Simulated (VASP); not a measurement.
System: Te2Mo, a slab with vacuum.

```
Te Mo
1.0
     3.56023    0.00000    0.00000
    -1.78012    3.08325    0.00000
     0.00000    0.00000   17.52406
Te Mo
2 1
Direct
  0.33333 0.66667 0.89786
  0.33333 0.66667 0.10214
  0.00000 0.00000 0.00000
```

Base run:

- Program: VASP 6.6.1
- Functional: LDA
- Potentials or basis: VASP PAW LDA potentials, release 64 (Te, Mo_sv)
- Cutoff: 500 eV
- k mesh: 7 × 7 × 2
- Occupations: fermi-dirac, width 0.05 eV
- Spin: no spin polarisation

Its results: band gap on the k mesh 1.38 eV; largest force 0.369 eV/Å.

**Question.** The run is repeated on the same cell with these changes: k mesh from 7 × 7 × 2 to 9 × 9 × 2. What comes out?

**Answer.** Band gap on the k mesh 1.04 eV; largest force 0.369 eV/Å.

Caveats: there is no dipole correction, which matters where the two faces differ; spin-orbit coupling is left out, which moves the levels of the heavy elements.

A k mesh can miss the band edges.

Of two timed runs behind this (LDA single point; inputs of 3 atoms), the shorter took 71 s of wall time and the longer 2.4 min, on one MPI rank of Intel Xeon 8481C. Launch command: `mpirun -np 1 vasp_std > vasp.out`. The hosts were shared with other jobs.
